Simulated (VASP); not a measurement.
# NbN in VASP: notebook

The runs below take NbN through single point, with PBE+D3(BJ).

Everything below comes from runs of VASP 6.6.1. Logs are shortened: lines on timing, memory, paths and dates and some standing lists are left out, and cuts for length are marked.

### Step 1. The cell of the first run

The cell holds a slab with vacuum, 4 atoms: a = 3.115 Å, b = 3.115 Å, c = 19.264 Å, α = 90.00°, β = 90.00°, γ = 120.00°.

### Step 2. Single point, PBE+D3(BJ), collinear spin

INCAR

```
SYSTEM = NbN
ALGO = Normal
DIPOL = 0.5 0.5 0.304
EDIFF = 1E-6
ENCUT = 520
GGA = PE
GGA_COMPAT = .FALSE.
IDIPOL = 3
ISIF = 2
ISMEAR = 0
ISPIN = 2
IVDW = 12
LASPH = .TRUE.
LCHARG = .FALSE.
LDIPOL = .TRUE.
LMAXMIX = 4
LORBIT = 11
LREAL = .FALSE.
LWAVE = .FALSE.
MAGMOM = 0 0 0 3
NBANDS = 30
NELM = 200
NELMDL = -8
PREC = Accurate
SIGMA = 0.1
```

KPOINTS

```
k-points
0
G
  9 9 1
  0 0 0
```

POSCAR

```
NbN
1.0
    3.1149508386      0.0000000000      0.0000000000
   -1.5574754193      2.6976265578      0.0000000000
    0.0000000000      0.0000000000     19.2644701029
Nb N
2 2
Direct
    0.3333333333      0.6666666667      0.3251825806
    0.6666666667      0.3333333333      0.2076361290
    0.0000000000      0.0000000000      0.2664093548
    0.7777777778      0.2222222222      0.4180997484
```

Potentials or basis: VASP PAW PBE potentials, release 64 (Nb_sv, N).

On the command line:

```sh
$ cat potpaw_PBE.64/Nb_sv/POTCAR potpaw_PBE.64/N/POTCAR > POTCAR
$ mpirun -np 1 vasp_std > vasp.out
```

OUTCAR:

```text
SYSTEM = NbN
   EDIFF = 1E-6
   ENCUT = 520
   GGA = PE
   ISIF = 2
   ISMEAR = 0
   ISPIN = 2
   IVDW = 12
   LASPH = .TRUE.
   LORBIT = 11
   LREAL = .FALSE.
   NELM = 200
   NELMDL = -8
   PREC = Accurate
 IVDW          = 12

 ion  position               nearest neighbor table
   1  0.333  0.667  0.325-   3 2.13   3 2.13   3 2.13   4 2.39   4 2.39   2 2.89   2 2.89   2 2.89

   2  0.667  0.333  0.208-   3 2.13   3 2.13   3 2.13   1 2.89   1 2.89   1 2.89
   3  0.000  0.000  0.266-   2 2.13   1 2.13   2 2.13   1 2.13   2 2.13   1 2.13
   4  0.778  0.222  0.418-   1 2.39   1 2.39

  LATTYP: Found a hexagonal cell.
 ALAT       =     3.1149508386
 C/A-ratio  =     6.1845181838

  Lattice vectors:

 A1 = (   3.1149508386,   0.0000000000,   0.0000000000)
 A2 = (  -1.5574754193,   2.6976265578,   0.0000000000)
 A3 = (   0.0000000000,   0.0000000000,  19.2644701029)

Analysis of symmetry for initial positions (statically):
=====================================================================
 Subroutine PRICEL returns:
 Original cell was already a primitive cell.

 Routine SETGRP: Setting up the symmetry group for a
 hexagonal supercell.

 Subroutine GETGRP returns: Found  2 space group operations
 (whereof  2 operations were pure point group operations)
 out of a pool of 24 trial point group operations.

The static configuration has the point symmetry C_1h.

Analysis of symmetry for dynamics (positions and initial velocities):
=====================================================================
 Subroutine PRICEL returns:
 Original cell was already a primitive cell.

 Routine SETGRP: Setting up the symmetry group for a
 hexagonal supercell.

 Subroutine GETGRP returns: Found  2 space group operations
 (whereof  2 operations were pure point group operations)
 out of a pool of 24 trial point group operations.

The dynamic configuration has the point symmetry C_1h.

Analysis of structural, dynamic, and magnetic symmetry:
=====================================================================
 Subroutine PRICEL returns:
 Original cell was already a primitive cell.

 Routine SETGRP: Setting up the symmetry group for a
 hexagonal supercell.

 Subroutine GETGRP returns: Found  2 space group operations
 (whereof  2 operations were pure point group operations)
 out of a pool of 24 trial point group operations.

The overall configuration has the point symmetry C_1h.

 Subroutine INISYM returns: Found  2 space group operations
 (whereof  2 operations are pure point group operations),
 and found     1 'primitive' translations

----------------------------------------------------------------------------------------

                                     Primitive cell

  volume of cell :     161.8788

  direct lattice vectors                    reciprocal lattice vectors
     3.114950839  0.000000000  0.000000000     0.321032354  0.185348116  0.000000000
    -1.557475419  2.697626558  0.000000000     0.000000000  0.370696232  0.000000000
     0.000000000  0.000000000 19.264470103     0.000000000  0.000000000  0.051909032

  length of vectors
     3.114950839  3.114950839 19.264470103     0.370696232  0.370696232  0.051909032

  position of ions in fractional coordinates (direct lattice)
     0.333333333  0.666666667  0.325182581
     0.666666667  0.333333333  0.207636129
     0.000000000  0.000000000  0.266409355
     0.777777778  0.222222222  0.418099748

  ion indices of the primitive-cell ions
   primitive index   ion index
                 1           1
                 2           2
                 3           3
                 4           4

----------------------------------------------------------------------------------------

 KPOINTS: k-points

Automatic generation of k-mesh.
 Grid dimensions read from file:
 generate k-points for:    9    9    1

 Generating k-lattice:

  Cartesian coordinates                     Fractional coordinates (reciprocal lattice)
     0.035670262  0.020594235  0.000000000     0.111111111  0.000000000  0.000000000
     0.000000000  0.041188470  0.000000000     0.000000000  0.111111111  0.000000000
     0.000000000  0.000000000  0.051909032     0.000000000  0.000000000  1.000000000

  Length of vectors
     0.041188470  0.041188470  0.051909032

  Shift w.r.t. Gamma in fractional coordinates (k-lattice)
     0.000000000  0.000000000  0.000000000

 Subroutine IBZKPT returns following result:
 ===========================================

 Found     25 irreducible k-points:

 Following reciprocal coordinates:
            Coordinates               Weight
  0.000000  0.000000  0.000000      1.000000
  0.111111 -0.000000  0.000000      4.000000
 -0.111111  0.111111  0.000000      2.000000
  0.222222  0.000000  0.000000      4.000000
 -0.222222  0.222222  0.000000      2.000000
  0.333333  0.000000  0.000000      4.000000
[... 16 lines left out ...]
 -0.222222 -0.444444  0.000000      4.000000
  0.444444  0.333333  0.000000      4.000000
   k-points           NKPTS =     25   k-points in BZ     NKDIM =     25   number of bands    NBANDS=     30
   number of dos      NEDOS =    301   number of ions     NIONS =      4
   total plane-waves  NPLWV =  82944
   dimension x,y,z NGX =    24 NGY =   24 NGZ =  144
   dimension x,y,z NGXF=    48 NGYF=   48 NGZF=  288
   ions per type =               2   2
   NGX,Y,Z   is equivalent  to a cutoff of  12.81, 12.81, 12.43 a.u.
   NGXF,Y,Z  is equivalent  to a cutoff of  25.62, 25.62, 24.85 a.u.
 SYSTEM =  NbN
   PREC   = accura    normal or accurate (medium, high low for compatibility)
   ISTART =      0    job   : 0-new  1-cont  2-samecut
   ICHARG =      2    charge: 1-file 2-atom 10-const
   ISPIN  =      2    spin polarized calculation?
   LNONCOLLINEAR =      F non collinear calculations
   LSORBIT =      F    spin-orbit coupling
   LASPH  =      T    aspherical Exc in radial PAW
   ENCUT  =  520.0 eV  38.22 Ry    6.18 a.u.   5.79  5.79 35.82*2*pi/ulx,y,z
   NELM   =    200;   NELMIN=  2; NELMDL= -8     # of ELM steps
   EDIFF  = 0.1E-05   stopping-criterion for ELM
   LREAL  =      F    real-space projection
   EDIFFG = 0.1E-04   stopping-criterion for IOM
   NSW    =      0    number of steps for IOM
   IBRION =     -1    ionic relax: 0-MD 1-quasi-New 2-CG
   NFREE  =      0    steps in history (QN), initial steepest desc. (CG)
   ISIF   =      2    stress and relaxation
   ISYM   =      2    0-nonsym 1-usesym 2-fastsym
   POTIM  = 0.5000    time-step for ionic-motion
   TEBEG  =    0.0;   TEEND  =   0.0 temperature during run
   PSTRESS=    0.0 pullay stress
   NELECT =      36.0000    total number of electrons
   NUPDOWN=      -1.0000    fix difference up-down
   EMIN   =  10.00;   EMAX   =-10.00  energy-range for DOS
   EFERMI =   0.00;   METHOD = LEGACY
   ISMEAR =     0;   SIGMA  =   0.10  broadening in eV -4-tet -1-fermi 0-gaus
   EFERMI_NEDOS =   21; number of points for ismear=-14 and -15
   IALGO  =     38    algorithm
   IMIX   =      4    mixing-type and parameters
     AMIX     =   0.40;   BMIX     =  1.00
     AMIX_MAG =   1.60;   BMIX_MAG =  1.00
  volume/ion in A,a.u.               =      40.47       273.10
  Fermi-wavevector in a.u.,A,eV,Ry     =   0.991849  1.874323 13.384932  0.983765
  Thomas-Fermi vector in A             =   2.123620
   LORBIT       =     11    0 simple, 1 ext, 2 COOP (PROOUT), +10 PAW based schemes
   GGA     = PE    functional components
   LHFCALC =     F    Hartree Fock is set to
   AEXX    =    0.0000 exact exchange contribution
   IVDW    =    12    specifies the selected vdW correction
   LEPSILON=     F    determine dielectric tensor
   LRPA    =     F    only Hartree local field effects (RPA)
 spin polarized calculation
 Gauss-broadening in eV      SIGMA  =   0.10
  energy-cutoff  :      520.00
  volume of cell :      161.88
 maximum number of plane-waves:      4386
   NGX = 11   NGY = 11   NGZ = 71

 dipolmoment           0.000000      0.000000     -0.132705 electrons x Angstroem

 number of electron      36.0000001 magnetization       0.0214613

 dipolmoment           0.000000      0.000000      0.159981 electrons x Angstroem

 Free energy of the ion-electron system (eV)
  ---------------------------------------------------
  ext. energy  EPLUGINS =         0.00000000
  ---------------------------------------------------
  free energy    TOTEN  =       -35.21594968 eV

  energy without entropy =      -35.20830292  energy(sigma->0) =      -35.21212630

 E-fermi :  -1.1874     XC(G=0):  -4.7261

 val. band max:       -1.2498707109   @ k =   0.1111  -0.0000   0.0000
 cond. band min:      -1.1630597179   @ k =   0.3333   0.0000   0.0000
 fundamental gap:      0.0868109931
 Fermi energy:        -1.1874305260

 spin component 1

 k-point     1 :       0.0000    0.0000    0.0000
  band No.  band energies     occupation
      1     -56.8276      1.00000
      2     -56.5658      1.00000
      3     -33.3477      1.00000
      4     -32.6494      1.00000
      5     -32.5758      1.00000
      6     -32.4294      1.00000
[... 781 lines left out ...]
     29       7.8354      0.00000
     30       8.6320      0.00000

 [... further k-points ...]

 spin component 2

 k-point     1 :       0.0000    0.0000    0.0000
  band No.  band energies     occupation
      1     -56.8310      1.00000
      2     -56.5665      1.00000
      3     -33.3501      1.00000
      4     -32.6537      1.00000
      5     -32.5793      1.00000
      6     -32.4317      1.00000
[... 781 lines left out ...]
     29       7.8693      0.00000
     30       8.6760      0.00000

 [... further k-points ...]

------------------------ aborting loop because EDIFF is reached ----------------------------------------

 vacuum level on the upper side and lower side of the slab       (xc-potential included)         1.597        -1.694

 Edisp (eV)   -1.17301

 E8    (eV) :    -0.5347

  FORCE on cell =-STRESS in cart. coord.  units (eV):
  Direction    XX          YY          ZZ          XY          YZ          ZX
  --------------------------------------------------------------------------------------
  -------------------------------------------------------------------------------------
  Total      -1.24150    -2.14229    -5.26692    -0.78011     0.50948    -0.88244
  in kB     -12.28760   -21.20311   -52.12874    -7.72105     5.04249    -8.73384
  external pressure =      -28.54 kB  Pullay stress =        0.00 kB

 VOLUME and BASIS-vectors are now :
 -----------------------------------------------------------------------------
  energy-cutoff  :      520.00
  volume of cell :      161.88
      direct lattice vectors                 reciprocal lattice vectors
     3.114950839  0.000000000  0.000000000     0.321032354  0.185348116  0.000000000
    -1.557475419  2.697626558  0.000000000     0.000000000  0.370696232  0.000000000
     0.000000000  0.000000000 19.264470103     0.000000000  0.000000000  0.051909032

 POSITION                                       TOTAL-FORCE (eV/Angst)
 -----------------------------------------------------------------------------------
     -0.00000      1.79842      6.26447        -0.083551      0.048238      6.207879
      1.55748      0.89921      4.00000        -0.036086      0.020835     -1.282953
      0.00000      0.00000      5.13224         0.403251     -0.232817     -0.234358
      2.07663      0.59947      8.05447        -0.283613      0.163744     -4.690568
 -----------------------------------------------------------------------------------
    total drift:                               -0.000026      0.000015     -0.000087

  FREE ENERGIE OF THE ION-ELECTRON SYSTEM (eV)
  ---------------------------------------------------
  free  energy   TOTEN  =       -36.3889609172 eV

  energy  without entropy=      -36.3813141593  energy(sigma->0) =      -36.38513754

 vacuum level on the upper side and lower side of the slab         6.538         3.105

 total charge

# of ion       s       p       d       tot
------------------------------------------
    1        2.159   6.050   2.397  10.606
    2        2.163   6.036   2.471  10.670
    3        1.263   2.511   0.000   3.774
    4        1.353   1.987   0.000   3.339
--------------------------------------------------
tot          6.938  16.584   4.868  28.389

 magnetization (x)

# of ion       s       p       d       tot
------------------------------------------
    1       -0.000  -0.000  -0.005  -0.006
    2       -0.000  -0.000  -0.000  -0.000
    3       -0.000  -0.000   0.000  -0.000
    4        0.001   0.022   0.000   0.022
--------------------------------------------------
tot          0.000   0.021  -0.006   0.016
```

Run time: 5.5 min. Hardware: 1 thread of AMD EPYC 9R45 (Zen 5), shared host; peak memory 0.41 GiB.

Results:

| Property | Result |
| --- | --- |
| Free energy | -36.3890 eV |
| Largest force | 6.209 eV/Å |
| Band gap on the k mesh | zero (filled and empty bands overlap) |
| Net moment | 0.02 μB per cell |
| Site moments | Nb -0.01, -0.00; N -0.00, +0.02 μB |
| Valence electrons inside the program's atomic spheres | Nb 10.61, 10.67; N 3.77, 3.34 |
| Dispersion energy per atom | -0.293 eV |

Forces in eV/Å, atoms in the order of the input:
```
Nb  -0.084  0.048  6.208
Nb  -0.036  0.021 -1.283
N    0.403 -0.233 -0.234
N   -0.284  0.164 -4.691
```

Levels at points of the mesh, in eV from the Fermi level:
Spin up:
| k point | band 16 | band 17 | band 18 | band 19 | band 20 | band 21 |
| --- | --- | --- | --- | --- | --- | --- |
| (0.00, 0.00, 0.00) | -1.03 | -0.70 | -0.32 | -0.18 | 0.75 | 1.06 |
Spin down:
```csv
k point,band 15,band 16,band 17,band 18,band 19,band 20,band 21,band 22
"(0.00, 0.00, 0.00)",-1.12,-1.03,-0.71,-0.31,-0.17,0.81,1.06,1.56
```

### Step 3. Single point, PBE+D3(BJ), collinear spin

INCAR

```
SYSTEM = NbN
  PREC = Accurate
  ENCUT = 520
  EDIFF = 1E-6
  ISMEAR = 0
  SIGMA = 0.1
  LREAL = .FALSE.
  LASPH = .TRUE.
  NELM = 200
  ALGO = Normal
  ISIF = 2
  LWAVE = .FALSE.
  LCHARG = .FALSE.
  ISPIN = 2
  MAGMOM = 0 0 0 3
  LORBIT = 11
  LMAXMIX = 4
  LDIPOL = .TRUE.
  IDIPOL = 3
  DIPOL = 0.5 0.5 0.314
  GGA = PE
  IVDW = 12
  NBANDS = 30
  GGA_COMPAT = .FALSE.
  NELMDL = -8
```

KPOINTS

```
regular mesh
0
G
  9 9 1
  0 0 0
```

Changes to POSCAR since step 2:

```diff
@@ -11,2 +11,2 @@
     0.0000000000      0.0000000000      0.2664093548
-    0.7777777778      0.2222222222      0.4180997484
+    0.7777777778      0.2222222222      0.4554742516
```

Potentials or basis: VASP PAW PBE potentials, release 64 (Nb_sv, N).

On the command line:

```sh
$ cat potpaw_PBE.64/Nb_sv/POTCAR potpaw_PBE.64/N/POTCAR > POTCAR
$ mpirun -np 1 vasp_std > vasp.out
```

Wall time 5 min (1 thread of AMD EPYC 9R45 (Zen 5), shared host); peak memory 0.41 GiB.

The run converged. Its results:

* Free energy: -33.8979 eV
* Largest force: 2.436 eV/Å
* Net moment: 1.86 μB per cell
* Site moments: Nb -0.20, +0.04; N -0.00, +1.46 μB
* Valence electrons inside the program's atomic spheres: Nb 10.64, 10.65; N 3.76, 3.28
* Dispersion energy per atom: -0.287 eV

Forces on the atoms (eV/Å):
```
Nb  -0.086  0.050  2.434
Nb   0.002 -0.001 -0.264
N    0.067 -0.039  0.058
N    0.017 -0.010 -2.227
```

Levels at points of the mesh, in eV from the Fermi level:
Spin up:
```csv
k point,band 17,band 18,band 19,band 20,band 21,band 22
"(0.00, 0.00, 0.00)",-0.91,-0.60,-0.46,-0.44,1.04,1.10
```
Spin down:
```tsv
k point	band 14	band 15	band 16	band 17	band 18	band 19	band 20	band 21
(0.00, 0.00, 0.00)	-1.72	-0.98	-0.97	-0.78	-0.59	0.90	0.94	1.42
```

The gap in the log of VASP goes by the Fermi energy; the results here count the filled bands.